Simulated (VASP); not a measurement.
# KBr (Fm-3m) in VASP: notebook

KBr is run at these levels: PBE; tasks: relaxation of cell and atoms, single point.

All numbers are computed with VASP 6.6.1; they aren't measurements. Logs are shortened: lines on timing, memory, paths and dates and some standing lists are left out, and cuts for length are marked.

**1. The cell of the first run**

The structure is cubic, space group Fm-3m (No. 225). The conventional cell has a = 6.614 Å, b = 6.614 Å, c = 6.614 Å, α = 90.00°, β = 90.00°, γ = 90.00°. Within 4.3 Å of K (site symmetry m-3m) lie 6 Br at 3.31 Å. Within 4.3 Å of Br (site symmetry m-3m) lie 6 K at 3.31 Å.

**2. Relaxation of cell and atoms, PBE**

File INCAR:

```
SYSTEM = KBr
ALGO     = Normal         ! electronic algorithm
EDIFF    = 1E-7           ! SCF threshold, eV
EDIFFG   = -0.01          ! ionic threshold
ENCUT    = 500            ! plane-wave cutoff, eV
GGA      = PE             ! functional
GGA_COMPAT= .FALSE.      
IBRION   = 2              ! ionic algorithm
ISIF     = 3              ! what is computed and relaxed
ISMEAR   = -1             ! smearing method
LASPH    = .TRUE.         ! aspherical terms in the spheres
LCHARG   = .FALSE.        ! write CHGCAR
LREAL    = .FALSE.        ! projectors in reciprocal space
LWAVE    = .FALSE.        ! write WAVECAR
NELM     = 120            ! most SCF steps
NELMIN   = 4            
NSW      = 80             ! ionic steps
PREC     = Accurate       ! precision mode
SIGMA    = 0.0127         ! smearing width, eV
```

File KPOINTS:

```
k-points
0
G
  8 8 8
  0 0 0
```

File POSCAR:

```
KBr
1.0
    0.0000000000      3.3069800000      3.3069800000
    3.3069800000      0.0000000000      3.3069800000
    3.3069800000      3.3069800000      0.0000000000
K Br
1 1
Direct
    0.0000000000      0.0000000000      0.0000000000
    0.5000000000      0.5000000000      0.5000000000
```

Potentials or basis: VASP PAW PBE potentials, release 64 (K_sv, Br).

Launch:

```bash
cat potpaw_PBE.64/K_sv/POTCAR potpaw_PBE.64/Br/POTCAR > POTCAR
mpirun -np 1 vasp_std > vasp.out
```

OUTCAR:

```text
SYSTEM = KBr
   EDIFF = 1E-7
   EDIFFG = -0.01
   ENCUT = 500
   GGA = PE
   IBRION = 2
   ISIF = 3
   ISMEAR = -1
   LASPH = .TRUE.
   LREAL = .FALSE.
   NELM = 120
   NELMIN = 4
   NSW = 80
   PREC = Accurate

 ion  position               nearest neighbor table
   1  0.000  0.000  0.000-
   2  0.500  0.500  0.500-

  LATTYP: Found a face centered cubic cell.
 ALAT       =     6.6139600000

  Lattice vectors:

 A1 = (   0.0000000000,   3.3069800000,   3.3069800000)
 A2 = (   3.3069800000,   0.0000000000,   3.3069800000)
 A3 = (   3.3069800000,   3.3069800000,   0.0000000000)

Analysis of symmetry for initial positions (statically):
=====================================================================
 Subroutine PRICEL returns:
 Original cell was already a primitive cell.

 Routine SETGRP: Setting up the symmetry group for a
 face centered cubic supercell.

 Subroutine GETGRP returns: Found 48 space group operations
 (whereof 48 operations were pure point group operations)
 out of a pool of 48 trial point group operations.

The static configuration has the point symmetry O_h .

Analysis of symmetry for dynamics (positions and initial velocities):
=====================================================================
 Subroutine PRICEL returns:
 Original cell was already a primitive cell.

 Routine SETGRP: Setting up the symmetry group for a
 face centered cubic supercell.

 Subroutine GETGRP returns: Found 48 space group operations
 (whereof 48 operations were pure point group operations)
 out of a pool of 48 trial point group operations.

The dynamic configuration has the point symmetry O_h .

 Subroutine INISYM returns: Found 48 space group operations
 (whereof 48 operations are pure point group operations),
 and found     1 'primitive' translations

----------------------------------------------------------------------------------------

                                     Primitive cell

  volume of cell :      72.3310

  direct lattice vectors                    reciprocal lattice vectors
     0.000000000  3.306980000  3.306980000    -0.151195350  0.151195350  0.151195350
     3.306980000  0.000000000  3.306980000     0.151195350 -0.151195350  0.151195350
     3.306980000  3.306980000  0.000000000     0.151195350  0.151195350 -0.151195350

  length of vectors
     4.676775966  4.676775966  4.676775966     0.261878029  0.261878029  0.261878029

  position of ions in fractional coordinates (direct lattice)
     0.000000000  0.000000000  0.000000000
     0.500000000  0.500000000  0.500000000

  ion indices of the primitive-cell ions
   primitive index   ion index
                 1           1
                 2           2

----------------------------------------------------------------------------------------

 KPOINTS: k-points

Automatic generation of k-mesh.
 Grid dimensions read from file:
 generate k-points for:    8    8    8

 Generating k-lattice:

  Cartesian coordinates                     Fractional coordinates (reciprocal lattice)
    -0.018899419  0.018899419  0.018899419     0.125000000  0.000000000  0.000000000
     0.018899419 -0.018899419  0.018899419     0.000000000  0.125000000  0.000000000
     0.018899419  0.018899419 -0.018899419     0.000000000  0.000000000  0.125000000

  Length of vectors
     0.032734754  0.032734754  0.032734754

  Shift w.r.t. Gamma in fractional coordinates (k-lattice)
     0.000000000  0.000000000  0.000000000

 Subroutine IBZKPT returns following result:
 ===========================================

 Found     29 irreducible k-points:

 Following reciprocal coordinates:
            Coordinates               Weight
  0.000000  0.000000  0.000000      1.000000
  0.125000  0.000000  0.000000      8.000000
  0.250000  0.000000  0.000000      8.000000
  0.375000  0.000000  0.000000      8.000000
  0.500000  0.000000  0.000000      4.000000
  0.125000  0.125000  0.000000      6.000000
[... 16 lines left out ...]
  0.500000  0.250000  0.125000     48.000000
 -0.375000  0.250000  0.125000     24.000000
 [... further k-points ...]
   k-points           NKPTS =     29   k-points in BZ     NKDIM =     29   number of bands    NBANDS=     12
   number of dos      NEDOS =    301   number of ions     NIONS =      2
   total plane-waves  NPLWV =  46656
   dimension x,y,z NGX =    36 NGY =   36 NGZ =   36
   dimension x,y,z NGXF=    72 NGYF=   72 NGZF=   72
   ions per type =               1   1
   NGX,Y,Z   is equivalent  to a cutoff of  12.80, 12.80, 12.80 a.u.
   NGXF,Y,Z  is equivalent  to a cutoff of  25.59, 25.59, 25.59 a.u.
 SYSTEM =  KBr
   PREC   = accura    normal or accurate (medium, high low for compatibility)
   ISTART =      0    job   : 0-new  1-cont  2-samecut
   ICHARG =      2    charge: 1-file 2-atom 10-const
   ISPIN  =      1    spin polarized calculation?
   LNONCOLLINEAR =      F non collinear calculations
   LSORBIT =      F    spin-orbit coupling
   LASPH  =      T    aspherical Exc in radial PAW
   ENCUT  =  500.0 eV  36.75 Ry    6.06 a.u.   8.53  8.53  8.53*2*pi/ulx,y,z
   NELM   =    120;   NELMIN=  4; NELMDL= -5     # of ELM steps
   EDIFF  = 0.1E-06   stopping-criterion for ELM
   LREAL  =      F    real-space projection
   EDIFFG = -.1E-01   stopping-criterion for IOM
   NSW    =     80    number of steps for IOM
   IBRION =      2    ionic relax: 0-MD 1-quasi-New 2-CG
   NFREE  =      1    steps in history (QN), initial steepest desc. (CG)
   ISIF   =      3    stress and relaxation
   ISYM   =      2    0-nonsym 1-usesym 2-fastsym
   POTIM  = 0.5000    time-step for ionic-motion
   TEBEG  =    0.0;   TEEND  =   0.0 temperature during run
   PSTRESS=    0.0 pullay stress
   NELECT =      16.0000    total number of electrons
   NUPDOWN=      -1.0000    fix difference up-down
   EMIN   =  10.00;   EMAX   =-10.00  energy-range for DOS
   EFERMI =   0.00;   METHOD = LEGACY
   ISMEAR =    -1;   SIGMA  =   0.01  broadening in eV -4-tet -1-fermi 0-gaus
   EFERMI_NEDOS =   21; number of points for ismear=-14 and -15
   IALGO  =     38    algorithm
   IMIX   =      4    mixing-type and parameters
     AMIX     =   0.40;   BMIX     =  1.00
     AMIX_MAG =   1.60;   BMIX_MAG =  1.00
  volume/ion in A,a.u.               =      36.17       244.06
  Fermi-wavevector in a.u.,A,eV,Ry     =   0.990087  1.870993 13.337408  0.980272
  Thomas-Fermi vector in A             =   2.121732
   LORBIT       =      0    0 simple, 1 ext, 2 COOP (PROOUT), +10 PAW based schemes
   GGA     = PE    functional components
   LHFCALC =     F    Hartree Fock is set to
   AEXX    =    0.0000 exact exchange contribution
   IVDW    =     0    specifies the selected vdW correction
   LEPSILON=     F    determine dielectric tensor
   LRPA    =     F    only Hartree local field effects (RPA)
 conjugate gradient relaxation of ions
 non-spin polarized calculation
  energy-cutoff  :      500.00
  volume of cell :       72.33
 maximum number of plane-waves:      1856
 NGX is ok and might be reduce to    36

--------------------------------------- Ionic step        1  -------------------------------------------

 number of electron      15.9999997 magnetization

 Free energy of the ion-electron system (eV)
  ---------------------------------------------------
  ext. energy  EPLUGINS =         0.00000000
  ---------------------------------------------------
  free energy    TOTEN  =        -6.21704757 eV

  energy without entropy =       -6.21704757  energy(sigma->0) =       -6.21704757

------------------------ aborting loop because EDIFF is reached ----------------------------------------

  FORCE on cell =-STRESS in cart. coord.  units (eV):
  Direction    XX          YY          ZZ          XY          YZ          ZX
  --------------------------------------------------------------------------------------
  -------------------------------------------------------------------------------------
  Total        0.2909226      0.2909226      0.2909226     -0.0000000      0.0000000     -0.0000000
  in kB        6.4441149      6.4441149      6.4441149     -0.0000000      0.0000000     -0.0000000
  external PRESSURE =       6.4441149 kB  Pullay stress =       0.0000000 kB
[... 57 lines left out ...]
  energy  without entropy=       -6.2216010953  energy(sigma->0) =       -6.22160110

--------------------------------------- Ionic step        3  -------------------------------------------

 number of electron      16.0000001 magnetization

 Free energy of the ion-electron system (eV)
  ---------------------------------------------------
  ext. energy  EPLUGINS =         0.00000000
  ---------------------------------------------------
  free energy    TOTEN  =        -6.22315183 eV

  energy without entropy =       -6.22315183  energy(sigma->0) =       -6.22315183

 E-fermi :  -1.5757     XC(G=0):  -7.1661

 val. band max:       -1.9378058443   @ k =   0.0000   0.0000   0.0000
 cond. band min:       2.3610840025   @ k =   0.0000   0.0000   0.0000
 fundamental gap:      4.2988898469
 Fermi energy:        -1.5757222279

 k-point     1 :       0.0000    0.0000    0.0000
  band No.  band energies     occupation
      1     -29.8333      2.00000
      2     -14.1701      2.00000
      3     -13.3062      2.00000
      4     -13.3062      2.00000
      5     -13.3062      2.00000
      6      -1.9378      2.00000
      7      -1.9378      2.00000
      8      -1.9378      2.00000
      9       2.3611      0.00000
     10       5.6503      0.00000
     11       5.6503      0.00000
     12       5.6503      0.00000
[... 331 lines left out ...]
 k-point    24 :      -0.3750    0.2500    0.1250
  band No.  band energies     occupation
      1     -29.8285      2.00000
      2     -14.2634      2.00000
      3     -13.3341      2.00000
      4     -13.3224      2.00000
      5     -13.1529      2.00000
      6      -2.8215      2.00000
      7      -2.3628      2.00000
      8      -2.2586      2.00000
      9       4.9727      0.00000
     10       5.7505      0.00000
     11       6.7198      0.00000
     12       7.2158      0.00000

 [... further k-points ...]

------------------------ aborting loop because EDIFF is reached ----------------------------------------

  FORCE on cell =-STRESS in cart. coord.  units (eV):
  Direction    XX          YY          ZZ          XY          YZ          ZX
  --------------------------------------------------------------------------------------
  -------------------------------------------------------------------------------------
  Total       -0.0157856     -0.0157856     -0.0157856      0.0000000      0.0000000      0.0000000
  in kB       -0.3341319     -0.3341319     -0.3341319      0.0000000      0.0000000      0.0000000
  external PRESSURE =      -0.3341319 kB  Pullay stress =       0.0000000 kB
[... 17 lines left out ...]
  FREE ENERGIE OF THE ION-ELECTRON SYSTEM (eV)
  ---------------------------------------------------
  free  energy   TOTEN  =        -6.2231518265 eV

  energy  without entropy=       -6.2231518265  energy(sigma->0) =       -6.22315183

 reached required accuracy - stopping structural energy minimisation
```

It took 1.8 min on 1 thread of Intel Xeon 8481C, shared host; peak memory 0.22 GiB.

Results:

```yaml
Free_energy: -6.2232 eV
Relaxed_volume: 37.85 Å³/atom
Relaxed_cell: a = 4.748 Å, b = 4.748 Å, c = 4.748 Å, α = 60.00°, β = 60.00°, γ = 60.00°
Space_group_after_relaxing_to_0.1_Å: Fm-3m (No. 225)
Energy_gained_by_relaxing: 3.1 meV/atom
Ionic_steps: 3
Pressure_after_relaxing: 0.0 GPa
Band_gap_on_the_k_mesh: 4.30 eV
```

Step by step:
```tsv
step	energy change (eV)	largest force (eV/Å)	pressure (GPa)	volume (Å³)
1	0.0000	0.0000	0.64	72.33
2	-0.0046	0.0000	0.31	73.86
3	-0.0061	0.0000	-0.03	75.69
```

Final structure:
```
CELL_PARAMETERS angstrom
0.00000 3.35744 3.35744
3.35744 0.00000 3.35744
3.35744 3.35744 0.00000
ATOMIC_POSITIONS crystal
K 0.00000 0.00000 0.00000
Br 0.50000 0.50000 0.50000
```

Levels at points of the mesh, in eV from the valence-band top:
| k point | band 4 | band 5 | band 6 | band 7 | band 8 | band 9 | band 10 | band 11 | band 12 |
| --- | --- | --- | --- | --- | --- | --- | --- | --- | --- |
| (0.00, 0.00, 0.00) | -11.37 | -11.37 | 0.00 | 0.00 | 0.00 | 4.30 | 7.59 | 7.59 | 7.59 |
| (0.50, 0.00, 0.00) | -11.37 | -11.14 | -1.08 | -0.29 | -0.29 | 6.48 | 8.04 | 9.62 | 9.62 |
| (0.50, 0.50, 0.00) | -11.40 | -11.40 | -0.76 | -0.27 | -0.27 | 5.92 | 7.01 | 9.22 | 9.28 |

**3. Single point, PBE**

This run uses another cell than the first one, of 37.63 Å³/atom.

File INCAR:

```
SYSTEM = KBr
  PREC = Accurate
  ENCUT = 500
  EDIFF = 1E-6
  ISMEAR = -1
  SIGMA = 0.0127
  LREAL = .FALSE.
  LASPH = .TRUE.
  NELM = 120
  ALGO = Normal
  ISIF = 2
  LWAVE = .FALSE.
  LCHARG = .TRUE.
  GGA = PE
  LELF = .TRUE.
  LVHAR = .TRUE.
  NBANDS = 15
  GGA_COMPAT = .FALSE.
```

File KPOINTS:

```
Automatic mesh
0
G
  8 8 8
  0 0 0
```

File POSCAR:

```
KBr
1.0
    0.0000000000      3.3509893999      3.3509893999
    3.3509893999      0.0000000000      3.3509893999
    3.3509893999      3.3509893999      0.0000000000
K Br
1 1
Direct
    0.0000000000      0.0000000000      0.0000000000
    0.5000000000      0.5000000000      0.5000000000
```

Potentials or basis: VASP PAW PBE potentials, release 64 (K_sv, Br).

Launch:

```bash
cat potpaw_PBE.64/K_sv/POTCAR potpaw_PBE.64/Br/POTCAR > POTCAR
mpirun -np 1 vasp_std > vasp.out
```

Run time: 35 s. Hardware: 1 thread of Intel Xeon 8481C, shared host; peak memory 0.21 GiB.

The run converged. Its results:

```
Free energy            : -6.2235 eV
Pressure               : 0.0 GPa
Band gap on the k mesh : 4.31 eV
```

Levels at points of the mesh, in eV from the valence-band top:
| k point | band 5 | band 6 | band 7 | band 8 | band 9 | band 10 | band 11 | band 12 |
| --- | --- | --- | --- | --- | --- | --- | --- | --- |
| (0.00, 0.00, 0.00) | -11.36 | 0.00 | 0.00 | 0.00 | 4.31 | 7.59 | 7.59 | 7.59 |
| (0.50, 0.00, 0.00) | -11.13 | -1.09 | -0.30 | -0.30 | 6.49 | 8.06 | 9.64 | 9.64 |
| (0.50, 0.50, 0.00) | -11.39 | -0.77 | -0.27 | -0.27 | 5.91 | 7.03 | 9.26 | 9.29 |
